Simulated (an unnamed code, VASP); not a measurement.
# WC in VASP and in the unnamed code

INCAR

```
PREC = Accurate ; ENCUT = 1300
EDIFF = 1E-6 ; ISMEAR = -1
SIGMA = 0.15 ; LREAL = False
LASPH = True ; NELM = 120
ALGO = Normal ; ISIF = 2
LWAVE = False ; LCHARG = False
NBANDS = 16 ; GGA_COMPAT = False
```

File KPOINTS:

```
regular mesh
0
Gamma
  8 8 8
```

POSCAR

```
WC
1.0
    0.0000000000      2.1926800000      2.1926800000
    2.1926800000      0.0000000000      2.1926800000
    2.1926800000      2.1926800000      0.0000000000
W C
1 1
Direct
    0.9994521258      0.0168678742      0.9928578742
    0.4918800000      0.5087100000      0.5022500000
```

Input for the unnamed code:

```yaml
crystal:
  lattice:
    - [0.0, 2.19268, 2.19268]
    - [2.19268, 0.0, 2.19268]
    - [2.19268, 2.19268, 0.0]
  atoms:
    - { symbol: W, position: [0.9994521258003903, 0.01686787419960961, 0.9928578741996097] }
    - { symbol: C, position: [0.49188, 0.50871, 0.50225] }
basis:
  ecutwfc: 540.0
  xc_grid: 2
kpoints:
  mp_grid:
    grid: [8, 8, 8]
hamiltonian:
  xc: lda
scf:
  convergence:
    dr2_threshold: 1.0e-09
  occupations:
    method: fermi_dirac
    width: 0.15
output:
  forces: true
  stress: true
```

Alike in both runs: task single point; functional LDA; k mesh 8 × 8 × 8; occupations fermi-dirac, width 0.15 eV; no spin polarisation.

```csv
,VASP,unnamed code
version,VASP 6.6.1,unnamed code
potentials or method,"VASP PAW LDA potentials, release 64 (W_sv, C_h), cutoff 1300 eV","plane waves, PAW"
valence electrons in the cell,18,18
```

VASP gave:

- pressure (GPa): -13.1
- traceless stress, the component that is largest in VASP (GPa): 0.40
- rms of the force components (eV/Å): 0.124

**Question.** Which values does the unnamed code return?

**Answer.** Pressure (GPa): -15.2; traceless stress, the component that is largest in VASP (GPa): 0.40; rms of the force components (eV/Å): 0.119.

LDA's correlation is that of Perdew and Zunger in VASP and of Perdew and Wang (1992) in the unnamed code. Atom by atom the forces differ by 0.004 eV/Å (rms over components). The unnamed code's warnings: stress scf threshold loose.

Neither program's run includes spin-orbit coupling.
